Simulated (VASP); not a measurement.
# GaP (Imm2) in VASP: a series of runs

The runs below take GaP through relaxation of the atoms, with PBE.

Program: VASP 6.6.1. These are calculated values, not measurements. Logs are shortened: lines on timing, memory, paths and dates and some standing lists are left out, and cuts for length are marked.

### 1 The cell of the first run

Symmetry: Imm2, No. 44, orthorhombic system. Conventional cell: a = 3.855 Å, b = 3.903 Å, c = 5.520 Å, α = 90.00°, β = 90.00°, γ = 90.00°. Ga (site symmetry mm2) has 4 P at 2.37 to 2.39 Å within 3.1 Å. Within 3.1 Å of P (site symmetry mm2) lie 4 Ga at 2.37 to 2.39 Å.

### 2 Relaxation of the atoms, PBE (strained cell)

INCAR reads:

```
PREC = Accurate ; ENCUT = 450
EDIFF = 1E-7 ; ISMEAR = 0
SIGMA = 0.02 ; LREAL = F
LASPH = T ; NELM = 120
ALGO = Normal ; ISIF = 2
LWAVE = F ; LCHARG = F
GGA = PE ; IBRION = 2
NSW = 60 ; EDIFFG = -0.002
GGA_COMPAT = F ; NELMIN = 4
```

KPOINTS reads:

```
regular mesh
0
Gamma
  8 8 8
```

POSCAR reads:

```
GaP
1.0
   -0.0172078221      2.7429268440      2.7601346661
    2.7429268440     -0.0172078221      2.7601346661
    2.7257190219      2.7257190219      0.0000000000
Ga P
1 1
Direct
    0.0000000000      0.0000000000      0.0000000000
    0.2500000000      0.2500000000      0.2500000000
```

Potentials or basis: VASP PAW PBE potentials, release 64 (Ga_d, P).

Launch:

```bash
$ cat potpaw_PBE.64/Ga_d/POTCAR potpaw_PBE.64/P/POTCAR > POTCAR
$ mpirun -np 1 vasp_std > vasp.out
```

OUTCAR:

```text
PREC = Accurate
   ENCUT = 450
   EDIFF = 1E-7
   ISMEAR = 0
   LREAL = F
   LASPH = T
   NELM = 120
   ISIF = 2
   GGA = PE
   IBRION = 2
   NSW = 60
   EDIFFG = -0.002
   NELMIN = 4

 ion  position               nearest neighbor table
   1  0.000  0.000  0.000-   2 2.37   2 2.37   2 2.39   2 2.39
   2  0.250  0.250  0.250-   1 2.37   1 2.37   1 2.39   1 2.39

  LATTYP: Found a body centered orthorhombic cell.
 ALAT       =     3.8547488080
 B/A-ratio  =     1.0126262626
 C/A-ratio  =     1.4320697942

  Lattice vectors:

 A1 = (   0.0172078221,  -2.7429268440,  -2.7601346661)
 A2 = (  -0.0172078221,   2.7429268440,  -2.7601346661)
 A3 = (   2.7429268440,  -0.0172078221,   2.7601346661)

Analysis of symmetry for initial positions (statically):
=====================================================================
 Subroutine PRICEL returns:
 Original cell was already a primitive cell.

 Routine SETGRP: Setting up the symmetry group for a
 body centered orthorhombic supercell.

 Subroutine GETGRP returns: Found  4 space group operations
 (whereof  4 operations were pure point group operations)
 out of a pool of  8 trial point group operations.

The static configuration has the point symmetry C_2v.

Analysis of symmetry for dynamics (positions and initial velocities):
=====================================================================
 Subroutine PRICEL returns:
 Original cell was already a primitive cell.

 Routine SETGRP: Setting up the symmetry group for a
 body centered orthorhombic supercell.

 Subroutine GETGRP returns: Found  4 space group operations
 (whereof  4 operations were pure point group operations)
 out of a pool of  8 trial point group operations.

The dynamic configuration has the point symmetry C_2v.

 Subroutine INISYM returns: Found  4 space group operations
 (whereof  4 operations are pure point group operations),
 and found     1 'primitive' translations

----------------------------------------------------------------------------------------

                                     Primitive cell

  volume of cell :      41.5309

  direct lattice vectors                    reciprocal lattice vectors
    -0.017207822  2.742926844  2.760134666    -0.181150582  0.181150582  0.181150582
     2.742926844 -0.017207822  2.760134666     0.181150582 -0.181150582  0.181150582
     2.725719022  2.725719022  0.000000000     0.183437836  0.183437836 -0.181150582

  length of vectors
     3.891309183  3.891309183  3.854748808     0.313762011  0.313762011  0.316408617

  position of ions in fractional coordinates (direct lattice)
     0.000000000  0.000000000  0.000000000
     0.250000000  0.250000000  0.250000000

  ion indices of the primitive-cell ions
   primitive index   ion index
                 1           1
                 2           2

----------------------------------------------------------------------------------------

 KPOINTS: regular mesh

Automatic generation of k-mesh.
 Grid dimensions read from file:
 generate k-points for:    8    8    8

 Generating k-lattice:

  Cartesian coordinates                     Fractional coordinates (reciprocal lattice)
    -0.022643823  0.022643823  0.022643823     0.125000000  0.000000000  0.000000000
     0.022643823 -0.022643823  0.022643823     0.000000000  0.125000000  0.000000000
     0.022929730  0.022929730 -0.022643823     0.000000000  0.000000000  0.125000000

  Length of vectors
     0.039220251  0.039220251  0.039551077

  Shift w.r.t. Gamma in fractional coordinates (k-lattice)
     0.000000000  0.000000000  0.000000000

 Subroutine IBZKPT returns following result:
 ===========================================

 Found     95 irreducible k-points:

 Following reciprocal coordinates:
            Coordinates               Weight
  0.000000  0.000000  0.000000      1.000000
  0.125000  0.000000  0.000000      4.000000
  0.250000  0.000000  0.000000      4.000000
  0.375000  0.000000  0.000000      4.000000
  0.500000  0.000000  0.000000      2.000000
  0.125000  0.125000  0.000000      2.000000
[... 16 lines left out ...]
  0.125000 -0.000000  0.125000      4.000000
  0.250000  0.000000  0.125000      8.000000
 [... further k-points ...]
   k-points           NKPTS =     95   k-points in BZ     NKDIM =     95   number of bands    NBANDS=     13
   number of dos      NEDOS =    301   number of ions     NIONS =      2
   total plane-waves  NPLWV =  21952
   dimension x,y,z NGX =    28 NGY =   28 NGZ =   28
   dimension x,y,z NGXF=    56 NGYF=   56 NGZF=   56
   ions per type =               1   1
   NGX,Y,Z   is equivalent  to a cutoff of  11.96, 11.96, 12.08 a.u.
   NGXF,Y,Z  is equivalent  to a cutoff of  23.92, 23.92, 24.15 a.u.
 SYSTEM =  unknown system
   PREC   = accura    normal or accurate (medium, high low for compatibility)
   ISTART =      0    job   : 0-new  1-cont  2-samecut
   ICHARG =      2    charge: 1-file 2-atom 10-const
   ISPIN  =      1    spin polarized calculation?
   LNONCOLLINEAR =      F non collinear calculations
   LSORBIT =      F    spin-orbit coupling
   LASPH  =      T    aspherical Exc in radial PAW
   ENCUT  =  450.0 eV  33.07 Ry    5.75 a.u.   6.73  6.73  6.67*2*pi/ulx,y,z
   NELM   =    120;   NELMIN=  4; NELMDL= -5     # of ELM steps
   EDIFF  = 0.1E-06   stopping-criterion for ELM
   LREAL  =      F    real-space projection
   EDIFFG = -.2E-02   stopping-criterion for IOM
   NSW    =     60    number of steps for IOM
   IBRION =      2    ionic relax: 0-MD 1-quasi-New 2-CG
   NFREE  =      1    steps in history (QN), initial steepest desc. (CG)
   ISIF   =      2    stress and relaxation
   ISYM   =      2    0-nonsym 1-usesym 2-fastsym
   POTIM  = 0.5000    time-step for ionic-motion
   TEBEG  =    0.0;   TEEND  =   0.0 temperature during run
   PSTRESS=    0.0 pullay stress
   NELECT =      18.0000    total number of electrons
   NUPDOWN=      -1.0000    fix difference up-down
   EMIN   =  10.00;   EMAX   =-10.00  energy-range for DOS
   EFERMI =   0.00;   METHOD = LEGACY
   ISMEAR =     0;   SIGMA  =   0.02  broadening in eV -4-tet -1-fermi 0-gaus
   EFERMI_NEDOS =   21; number of points for ismear=-14 and -15
   IALGO  =     38    algorithm
   IMIX   =      4    mixing-type and parameters
     AMIX     =   0.40;   BMIX     =  1.00
     AMIX_MAG =   1.60;   BMIX_MAG =  1.00
  volume/ion in A,a.u.               =      20.77       140.13
  Fermi-wavevector in a.u.,A,eV,Ry     =   1.238916  2.341211 20.883750  1.534912
  Thomas-Fermi vector in A             =   2.373421
   LORBIT       =      0    0 simple, 1 ext, 2 COOP (PROOUT), +10 PAW based schemes
   GGA     = PE    functional components
   LHFCALC =     F    Hartree Fock is set to
   AEXX    =    0.0000 exact exchange contribution
   IVDW    =     0    specifies the selected vdW correction
   LEPSILON=     F    determine dielectric tensor
   LRPA    =     F    only Hartree local field effects (RPA)
 conjugate gradient relaxation of ions
 non-spin polarized calculation
 Gauss-broadening in eV      SIGMA  =   0.02
  energy-cutoff  :      450.00
  volume of cell :       41.53
 maximum number of plane-waves:       926
   NGX = 13   NGY = 13   NGZ = 13

--------------------------------------- Ionic step        1  -------------------------------------------

 number of electron      18.0000011 magnetization

 Free energy of the ion-electron system (eV)
  ---------------------------------------------------
  ext. energy  EPLUGINS =         0.00000000
  ---------------------------------------------------
  free energy    TOTEN  =        -9.12273666 eV

  energy without entropy =       -9.12273666  energy(sigma->0) =       -9.12273666

------------------------ aborting loop because EDIFF is reached ----------------------------------------

  FORCE on cell =-STRESS in cart. coord.  units (eV):
  Direction    XX          YY          ZZ          XY          YZ          ZX
  --------------------------------------------------------------------------------------
  -------------------------------------------------------------------------------------
  Total        0.1169940      0.1169940     -0.0047413      0.2740075      0.0000000      0.0000000
  in kB        4.5133854      4.5133854     -0.1829084     10.5706425      0.0000000      0.0000000
  external PRESSURE =       2.9479541 kB  Pullay stress =       0.0000000 kB

 VOLUME and BASIS-vectors are now :
 -----------------------------------------------------------------------------
  energy-cutoff  :      450.00
  volume of cell :       41.53
      direct lattice vectors                 reciprocal lattice vectors
    -0.017207822  2.742926844  2.760134666    -0.181150582  0.181150582  0.181150582
     2.742926844 -0.017207822  2.760134666     0.181150582 -0.181150582  0.181150582
     2.725719022  2.725719022  0.000000000     0.183437836  0.183437836 -0.181150582
[... 37 lines left out ...]
 POSITION                                       TOTAL-FORCE (eV/Angst)
 -----------------------------------------------------------------------------------
      2.72572      2.72572      5.51617        -0.000000     -0.000000     -0.007558
      1.36286      1.36286      1.38416         0.000000      0.000000      0.007558
 -----------------------------------------------------------------------------------
    total drift:                                0.000001      0.000001     -0.000166

  FREE ENERGIE OF THE ION-ELECTRON SYSTEM (eV)
  ---------------------------------------------------
  free  energy   TOTEN  =        -9.1231153556 eV

  energy  without entropy=       -9.1231153556  energy(sigma->0) =       -9.12311536

--------------------------------------- Ionic step        3  -------------------------------------------

 number of electron      18.0000011 magnetization

 Free energy of the ion-electron system (eV)
  ---------------------------------------------------
  ext. energy  EPLUGINS =         0.00000000
  ---------------------------------------------------
  free energy    TOTEN  =        -9.12311846 eV

  energy without entropy =       -9.12311846  energy(sigma->0) =       -9.12311846

 E-fermi :   4.6040     XC(G=0):  -9.7167

 val. band max:        4.4529750841   @ k =   0.0000   0.0000   0.0000
 cond. band min:       5.9281203263   @ k =  -0.0000  -0.0000   0.5000
 fundamental gap:      1.4751452422
 Fermi energy:         4.6040120740

 k-point     1 :       0.0000    0.0000    0.0000
  band No.  band energies     occupation
      1     -10.1178      2.00000
      2     -10.1162      2.00000
      3     -10.1155      2.00000
      4     -10.0249      2.00000
      5     -10.0239      2.00000
      6      -7.9073      2.00000
      7       4.3610      2.00000
      8       4.3700      2.00000
      9       4.4530      2.00000
     10       6.0038      0.00000
     11       8.2138      0.00000
     12       8.3054      0.00000
     13       8.3581      0.00000

 k-point     2 :       0.1250    0.0000    0.0000
  band No.  band energies     occupation
      1     -10.1281      2.00000
      2     -10.1127      2.00000
      3     -10.1120      2.00000
      4     -10.0249      2.00000
      5     -10.0239      2.00000
      6      -7.7139      2.00000
      7       2.7313      2.00000
      8       4.1502      2.00000
      9       4.2370      2.00000
     10       6.7336      0.00000
     11       8.6096      0.00000
[... 339 lines left out ...]
 k-point    24 :       0.2500    0.0000    0.1250
  band No.  band energies     occupation
      1     -10.1569      2.00000
      2     -10.1009      2.00000
      3     -10.0986      2.00000
      4     -10.0311      2.00000
      5     -10.0185      2.00000
      6      -7.2150      2.00000
      7       1.1234      2.00000
      8       3.2831      2.00000
      9       3.3576      2.00000
     10       7.2986      0.00000
     11       8.2963      0.00000
     12       9.9229      0.00000
     13      10.0504      0.00000

 [... further k-points ...]

------------------------ aborting loop because EDIFF is reached ----------------------------------------

  FORCE on cell =-STRESS in cart. coord.  units (eV):
  Direction    XX          YY          ZZ          XY          YZ          ZX
  --------------------------------------------------------------------------------------
  -------------------------------------------------------------------------------------
  Total        0.1129960      0.1129960     -0.0090043      0.2130143      0.0000000      0.0000000
  in kB        4.3591537      4.3591537     -0.3473671      8.2176495      0.0000000      0.0000000
  external PRESSURE =       2.7903134 kB  Pullay stress =       0.0000000 kB

 VOLUME and BASIS-vectors are now :
 -----------------------------------------------------------------------------
  energy-cutoff  :      450.00
  volume of cell :       41.53
      direct lattice vectors                 reciprocal lattice vectors
    -0.017207822  2.742926844  2.760134666    -0.181150582  0.181150582  0.181150582
     2.742926844 -0.017207822  2.760134666     0.181150582 -0.181150582  0.181150582
     2.725719022  2.725719022  0.000000000     0.183437836  0.183437836 -0.181150582

 POSITION                                       TOTAL-FORCE (eV/Angst)
 -----------------------------------------------------------------------------------
      2.72572      2.72572      5.51577        -0.000000      0.000000     -0.000181
      1.36286      1.36286      1.38456         0.000000      0.000000      0.000181
 -----------------------------------------------------------------------------------
    total drift:                                0.000000      0.000000     -0.000131

  FREE ENERGIE OF THE ION-ELECTRON SYSTEM (eV)
  ---------------------------------------------------
  free  energy   TOTEN  =        -9.1231184560 eV

  energy  without entropy=       -9.1231184560  energy(sigma->0) =       -9.12311846

 reached required accuracy - stopping structural energy minimisation
```

It took 71 s on 1 thread of Oxide Virtual Turin-like, shared host; peak memory 0.16 GiB.

What came out:

```yaml
Free_energy: -9.1231 eV
Energy_gained_by_relaxing: 0.2 meV/atom
Ionic_steps: 3
Pressure_after_relaxing: 0.3 GPa
Band_gap_on_the_k_mesh: 1.48 eV (least direct gap 1.55 eV)
```

Step by step:
| step | energy change (eV) | largest force (eV/Å) | pressure (GPa) |
| --- | --- | --- | --- |
| 1 | 0.0000 | 0.0849 | 0.29 |
| 2 | -0.0004 | 0.0076 | 0.28 |
| 3 | -0.0004 | 0.0002 | 0.28 |

Final structure:
```yaml
crystal:
  lattice:
    - [-0.01721, 2.74293, 2.76013]
    - [2.74293, -0.01721, 2.76013]
    - [2.72572, 2.72572, 0.00000]
  atoms:
    - { symbol: Ga, position: [0.99919, 0.99919, 0.00081] }
    - { symbol: P, position: [0.25081, 0.25081, 0.24919] }
```

Caveat: the cell differs from its parent crystal (strained cell). A k mesh can miss the band edges.

### 3 Relaxation of the atoms, PBE (strained cell)

INCAR reads:

```
SYSTEM = GaP
ALGO = Normal
EDIFF = 1E-7
EDIFFG = -0.002
ENCUT = 450
GGA = PE
GGA_COMPAT = .FALSE.
IBRION = 2
ISIF = 2
ISMEAR = 0
LASPH = .TRUE.
LCHARG = .FALSE.
LREAL = .FALSE.
LWAVE = .FALSE.
NELM = 120
NELMIN = 4
NSW = 60
PREC = Accurate
SIGMA = 0.02
```

KPOINTS reads:

```
k-points
0
G
  8 8 8
  0 0 0
```

POSCAR reads:

```
GaP
1.0
   -0.0145073261      2.7402263480      2.7640724983
    2.7402263480     -0.0145073261      2.7640724983
    2.7257190219      2.7257190219      0.0000000000
Ga P
1 1
Direct
   -0.0007084508     -0.0007084508      0.0007084508
    0.2507084508      0.2507084508      0.2492915492
```

Potentials or basis: VASP PAW PBE potentials, release 64 (Ga_d, P).

Launch:

```bash
$ cat potpaw_PBE.64/Ga_d/POTCAR potpaw_PBE.64/P/POTCAR > POTCAR
$ mpirun -np 1 vasp_std > vasp.out
```

Wall time 63 s (1 thread of Oxide Virtual Turin-like, shared host); peak memory 0.15 GiB.

The run converged. Its results:

```
Free energy               : -9.1232 eV
Energy gained by relaxing : 0.0 meV/atom
Ionic steps               : 2
Pressure after relaxing   : 0.3 GPa
Band gap on the k mesh    : 1.49 eV (least direct gap 1.56 eV)
```

Stress tensor (GPa, compression positive):
```
 0.54  0.70  0.00
 0.70  0.54  0.00
 0.00  0.00 -0.11
```

Final structure:
```yaml
crystal:
  lattice:
    - [-0.01451, 2.74023, 2.76407]
    - [2.74023, -0.01451, 2.76407]
    - [2.72572, 2.72572, 0.00000]
  atoms:
    - { symbol: Ga, position: [0.99931, 0.99931, 0.00069] }
    - { symbol: P, position: [0.25069, 0.25069, 0.24931] }
```

Levels at points of the mesh, in eV from the valence-band top:
```csv
k point,band 7,band 8,band 9,band 10,band 11,band 12
"(0.00, 0.00, 0.00)",-0.09,-0.08,0.00,1.56,3.77,3.86
"(0.50, 0.00, 0.00)",-6.56,-1.16,-1.06,1.59,4.65,4.75
"(0.50, 0.50, 0.00)",-6.73,-2.67,-2.55,1.65,1.88,10.33
"(0.00, 0.00, 0.50)",-6.54,-1.18,-1.14,1.49,4.63,4.66
"(0.50, 0.00, 0.50)",-6.67,-2.67,-2.67,1.63,1.76,10.33
```

Caveat: the cell differs from its parent crystal (strained cell).
